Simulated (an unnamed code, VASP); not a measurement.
# Si2Sn: VASP beside the unnamed code

```xyz
6
Lattice="4.1203 0.0000 0.0000 -2.0602 3.5683 0.0000 0.0000 0.0000 10.1019" Properties=species:S:1:pos:R:3 pbc="T T T"
Si    0.0000    0.0000   -0.1594
Si    2.0602    1.1894    6.8988
Si    0.0000    2.3789    3.3783
Si    2.0602    1.1894    9.2452
Sn    0.0000    2.3789    5.9681
Sn    0.0000    0.0000    2.4494
```

Alike in both runs: task single point; functional PBE; k mesh 12 × 12 × 4; occupations fermi-dirac, width 0.02 eV; no spin polarisation.

|  | VASP | unnamed code |
| --- | --- | --- |
| version | VASP 6.6.1 | unnamed code |
| potentials or method | VASP PAW PBE potentials, release 64 (Si, Sn_d) | plane waves, PAW |
| plane-wave cutoff (eV) | 500 | 420 |
| valence electrons in the cell | 44 | 44 |

The unnamed code gave:

```
pressure (GPa)                                                : 1.5
traceless stress, the component that is largest in VASP (GPa) : 0.20
rms of the force components (eV/Å)                            : 0.026
```

Which values does VASP return?

Pressure (GPa): 1.4; traceless stress, the component that is largest in VASP (GPa): 0.20; rms of the force components (eV/Å): 0.024.

Atom by atom the forces differ by 0.002 eV/Å (rms over components). With one functional, cell and mesh, what is left measures potentials, basis and numerics.

Time and hardware:

- unnamed code: 3.2 s of wall time on 4 threads of an AMD EPYC 9R45 (Zen 5), started by `dft run input.yaml --threads 4 --pin off --max-ram 6451MiB --backend cpu --events-out ev --progress --plain --runs-dir out`.

Each time is that of a single run on a host shared with other jobs, which can slow it. A time includes anything else that the run computed. The unnamed code was a development build. These times show the scale of the cost.
